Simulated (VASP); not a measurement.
Wanted: the native input for a VASP 6.6.1 run.

* Task: single point
* Functional: PBEsol
* Potentials or basis: VASP PAW PBE potentials, release 64 (Ti_sv, C)
* Cutoff: 520 eV
* k mesh: 16 × 16 × 16
* Occupations: gaussian, width 0.1 eV
* Spin: no spin polarisation
* Dipole correction: no
* k mesh for the DOS: 24 × 24 × 24
* Occupations for the DOS: tetrahedron
* Further INCAR settings: ALGO = Normal; EDIFF = 1e-06; NBANDS = 15

Crystal: TiC.

```
Ti C
1.0
     0.00000    2.14646    2.14646
     2.14646    0.00000    2.14646
     2.14646    2.14646    0.00000
Ti C
1 1
Direct
  0.00000 0.00000 0.00000
  0.50000 0.50000 0.50000
```

These files were run (other wordings do the same):

POSCAR

```
TiC
1.0
    0.0000000000      2.1464557865      2.1464557865
    2.1464557865      0.0000000000      2.1464557865
    2.1464557865      2.1464557865      0.0000000000
Ti C
1 1
Direct
    0.0000000000      0.0000000000      0.0000000000
    0.5000000000      0.5000000000      0.5000000000
```

INCAR.step1

```
ALGO = Normal
EDIFF = 1E-6
ENCUT = 520
GGA = PS
GGA_COMPAT = F
ISIF = 2
ISMEAR = 0
LASPH = T
LCHARG = T
LMAXMIX = 4
LORBIT = 11
LREAL = F
LWAVE = F
NBANDS = 15
NEDOS = 2001
NELM = 120
PREC = Accurate
SIGMA = 0.1
```

KPOINTS.step1

```
k-points
0
Gamma
  16 16 16
```

INCAR.step2

```
ALGO = Normal
EDIFF = 1E-6
ENCUT = 520
GGA = PS
GGA_COMPAT = F
ICHARG = 11
ISIF = 2
ISMEAR = -5
LASPH = T
LCHARG = F
LMAXMIX = 4
LORBIT = 11
LREAL = F
LWAVE = F
NBANDS = 15
NEDOS = 2001
NELM = 120
PREC = Accurate
SIGMA = 0.1
```

KPOINTS.step2

```
k-points
0
Gamma
  24 24 24
```

Potentials or basis: VASP PAW PBE potentials, release 64 (Ti_sv, C).

Launch:

```sh
$ cat potpaw_PBE.64/Ti_sv/POTCAR potpaw_PBE.64/C/POTCAR > POTCAR
$ cp INCAR.step1 INCAR
$ cp KPOINTS.step1 KPOINTS
$ mpirun -np 1 vasp_std > vasp.out
$ cp INCAR.step2 INCAR
$ cp KPOINTS.step2 KPOINTS
$ mpirun -np 1 vasp_std > vasp.out
```

It gave:

```
Valence electrons inside the program's atomic spheres : Ti 10.47; C 2.40
```

It took 75 s on 1 thread of Intel Xeon 8481C (shared host), peak memory 0.24 GiB.
